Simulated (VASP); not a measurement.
Here is a VASP 6.6.1 calculation.

The input INCAR:

```
PREC = Accurate
ENCUT = 500
EDIFF = 1E-6
ISMEAR = 0
SIGMA = 0.1
LREAL = False
LASPH = True
NELM = 120
ALGO = Normal
ISIF = 2
LWAVE = False
LCHARG = False
GGA = PE
NBANDS = 35
GGA_COMPAT = False
```

KPOINTS

```
Automatic mesh
0
Gamma
  10 10 10
```

Contents of POSCAR:

```
HfB12
1.0
   -3.0185066637      3.0185066637      2.6691203480
    3.0185066637     -3.0185066637      2.6691203480
    3.0185066637      3.0185066637     -2.6691203480
Hf B
1 12
Direct
    0.0000000000      0.0000000000      0.0000000000
    0.0000000000      0.5000000000      0.0000000000
    0.0000000000      0.0000000000      0.5000000000
    0.5000000000      0.5000000000      0.5000000000
    0.5000000000      0.0000000000      0.0000000000
    0.0000000000      0.6362801374      0.6362801374
    0.3637198626      0.0000000000      0.3637198626
    0.6362801374      0.0000000000      0.6362801374
    0.0000000000      0.3637198626      0.3637198626
    0.5000000000      0.7301164166      0.2301164166
    0.2698835834      0.5000000000      0.7698835834
    0.7301164166      0.5000000000      0.2301164166
    0.5000000000      0.2698835834      0.7698835834
```

Potentials or basis: VASP PAW PBE potentials, release 64 (Hf_pv, B).

Command:

```sh
$ cat potpaw_PBE.64/Hf_pv/POTCAR potpaw_PBE.64/B/POTCAR > POTCAR
$ mpirun -np 1 vasp_std > vasp.out
```

Task: Estimate the band gap on the k mesh.

Result: Zero (band 23 reaches 10.21 eV, above the bottom of band 24 at 6.94 eV).

Task: What does it give for the largest force?

Result: 0.015 eV/Å.

Forces on the atoms (eV/Å):
```
Hf   0.000  0.000  0.000
B    0.000  0.000  0.000
B    0.000  0.000  0.000
B    0.000  0.000  0.000
B    0.000  0.000  0.000
B   -0.015  0.000  0.000
B    0.000  0.015  0.000
B    0.000 -0.015  0.000
B    0.015  0.000  0.000
B   -0.002  0.000  0.000
B    0.000  0.002  0.000
B    0.000 -0.002  0.000
B    0.002  0.000  0.000
```

Caveat: spin-orbit coupling is left out, which moves the levels of the heavy elements.

Run time: the PBE single point behind this (13 atoms in its input) needed 5.8 min on one MPI rank of AMD EPYC 9R14 (Zen 4). The host was shared with other jobs, which can slow a run.
